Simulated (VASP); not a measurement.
Input of a VASP 6.6.1 run:

INCAR

```
ALGO = Normal
EDIFF = 1E-6
ENCUT = 420
GGA = PE
GGA_COMPAT = F
ISIF = 2
ISMEAR = -1
LASPH = T
LCHARG = T
LELF = T
LREAL = Auto
LVHAR = T
LWAVE = F
NBANDS = 82
NELECT = 120.0
NELM = 120
PREC = Accurate
SIGMA = 0.01
```

Contents of KPOINTS:

```
Automatic mesh
0
Gamma
  1 1 1
  0.25 0.25 0.25
```

Contents of POSCAR:

```
B16P15
1.0
   -4.5480984000      4.5480984000     -4.5480984000
    4.5480984000      4.5480984000      4.5480984000
    4.5480984000     -4.5480984000     -4.5480984000
B P
16 15
Direct
   -0.0026250531     -0.0035282878     -0.0092414447
    0.0216310184      0.2670587558      0.7743078954
    0.0247688133      0.5214299013      0.5183171719
   -0.0021808015      0.7407086883      0.2469897089
    0.2519969665      0.0141722967      0.7502528969
    0.2519939982      0.2157708373      0.4649920283
    0.2519967466      0.5001799213      0.2629297774
    0.2519935585      0.7550624894      0.0048446621
    0.5061722059     -0.0051154346      0.5011664875
    0.5066153582      0.2510913132      0.2453778265
    0.4823705002      0.4974305305      0.0046864641
    0.4792152254      0.7486435430      0.7455459847
    0.7041298843     -0.0504882436      0.1996626766
    0.7520347405      0.2489703169     -0.0002652757
    0.7998602229      0.4973771016      0.7475278019
    0.7519583349      0.7489342139      0.4997011498
    0.0025217133      0.0052129479      0.7430632987
    0.2520031229      0.4223380479      0.6673173562
    0.0031136090      0.4931215868      0.2556856510
   -0.0007473453      0.7513312597      0.0015776923
    0.2519950976     -0.0109934957      0.4961495556
    0.2519954274      0.2460680050      0.2381339199
    0.2519953174      0.5128700602      0.0258145250
    0.2519926790      0.7775184679      0.7632191951
    0.5047362212      0.0040717017      0.2543187060
    0.5014724396      0.2546874316     -0.0074634489
    0.5008770259      0.7420026357      0.5045715370
    0.7478101177     -0.0074760915     -0.0083925185
    0.7546065846      0.2452817424      0.7471042183
    0.7561794397      0.4967083606      0.4957909442
    0.7493892392      0.7426757741      0.2445009765
```

Potentials or basis: VASP PAW PBE potentials, release 64 (B, P).

Run with:

```bash
$ cat potpaw_PBE.64/B/POTCAR potpaw_PBE.64/P/POTCAR > POTCAR
$ mpirun -np 1 vasp_std > vasp.out
```

Estimate the largest force.

0.038 eV/Å.

Forces on the atoms (eV/Å):
```
B   -0.001  0.003 -0.001
B   -0.008  0.017  0.000
B    0.018  0.007  0.024
B    0.001  0.001 -0.003
B   -0.003 -0.002 -0.001
B   -0.015  0.004  0.004
B   -0.001  0.003  0.003
B    0.006  0.002  0.002
B    0.000 -0.002  0.001
B   -0.001 -0.001  0.002
B   -0.008  0.000  0.017
B    0.019  0.025  0.008
B   -0.006 -0.004  0.001
B    0.000 -0.001  0.004
B   -0.006  0.001 -0.005
B    0.000  0.004  0.000
P    0.012  0.003 -0.002
P    0.006 -0.027 -0.027
P    0.005 -0.007 -0.007
P   -0.005 -0.001  0.002
P    0.003  0.002  0.003
P   -0.001 -0.001  0.000
P   -0.004 -0.008 -0.008
P   -0.028 -0.007 -0.007
P   -0.005  0.002 -0.001
P    0.011 -0.002  0.002
P    0.005 -0.007 -0.007
P   -0.003 -0.007 -0.004
P    0.004  0.005  0.004
P   -0.002 -0.004 -0.006
P    0.005  0.004  0.004
```

Caveat: the k points lie up to 0.98 Å⁻¹ apart, too coarse for converged energies, forces and pressures; the cell carries a net charge on a neutralising background, which shifts energy and pressure.

The PBE single point behind this (31 atoms in its input) took 77 s of wall time on one MPI rank of Intel Xeon 8481C. The host was shared with other jobs, which can slow a run.
